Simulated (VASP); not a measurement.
SnO, 8 atoms in the cell. The cell holds a slab with vacuum, 8 atoms: a = 3.820 Å, b = 3.820 Å, c = 22.226 Å, α = 90.00°, β = 90.00°, γ = 90.00°.  This cell differs from its parent crystal: layers slid over each other.

```yaml
Program: VASP 6.6.1
Task: single point
Functional: PBE
Dispersion: D3(BJ)
Potentials_or_basis: VASP PAW PBE potentials, release 64 (Sn_d, O)
Cutoff: 520 eV
k_mesh: 7 × 7 × 1
Occupations: gaussian, width 0.05 eV
Spin: no spin polarisation
Dipole_correction: yes
Further_INCAR_settings: ALGO = Normal; EDIFF = 1e-06; NBANDS = 50; NELMDL = -8
```

Potentials or basis: VASP PAW PBE potentials, release 64 (Sn_d, O).

Launch:

```console
$ cat potpaw_PBE.64/Sn_d/POTCAR potpaw_PBE.64/O/POTCAR > POTCAR
$ mpirun -np 1 vasp_std > vasp.out
```

Hardware: 1 thread of Oxide Virtual Turin-like Processor (shared host).

**Question.** Estimate the wall time of this run.

**Answer.** It took 8.3 min on 1 thread of Oxide Virtual Turin-like Processor, with other jobs on the host, peak memory 0.42 GiB. Counts: scf iterations 25, k points 16.
